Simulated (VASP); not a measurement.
A run of VASP 6.6.1:

The input POSCAR:

```
FeS2
1.0
    4.4308093927      0.0000000000      0.0000000000
    0.0000000000      5.4005595620      0.0000000000
    0.0000000000      0.0000000000      3.3792367813
Fe S
2 4
Direct
    0.5000000000      0.5000000000      0.5000000000
    0.0000000000      0.0000000000      0.0000000000
    0.2990463069      0.8778422770      0.5000000000
    0.7009536931      0.1221577230      0.5000000000
    0.2009536931      0.3778422770      0.0000000000
    0.7990463069      0.6221577230      0.0000000000
```

INCAR.step1

```
PREC = Accurate
ENCUT = 520
EDIFF = 1E-5
ISMEAR = 0
SIGMA = 0.01
LREAL = F
LASPH = T
NELM = 120
ALGO = Normal
ISIF = 2
LWAVE = T
LCHARG = F
GGA = PE
NBANDS = 29
GGA_COMPAT = F
```

INCAR.step2

```
PREC = Accurate
ENCUT = 520
EDIFF = 1E-6
ISMEAR = 0
SIGMA = 0.01
LREAL = F
LASPH = T
NELM = 120
ALGO = Normal
ISIF = 2
LWAVE = F
LCHARG = F
GGA = PE
LHFCALC = T
AEXX = 0.3
HFSCREEN = 0.1
PRECFOCK = Normal
ISTART = 1
NBANDS = 29
GGA_COMPAT = F
```

File KPOINTS:

```
Automatic mesh
0
Gamma
  4 2 4
```

Potentials or basis: VASP PAW PBE potentials, release 64 (Fe, S).

Launch:

```sh
$ cat potpaw_PBE.64/Fe/POTCAR potpaw_PBE.64/S/POTCAR > POTCAR
$ cp INCAR.step1 INCAR
$ mpirun -np 1 vasp_std > vasp.out
$ cp INCAR.step2 INCAR
$ mpirun -np 1 vasp_std > vasp.out
```

Hardware: 1 thread of AMD EPYC 7R13 Processor (Zen 3), on a shared host.

Q: Estimate the wall time of this run.

A: Wall time 54 min on 1 thread of AMD EPYC 7R13 Processor (Zen 3), on a shared host, peak memory 0.31 GiB. Counts: k points 18.
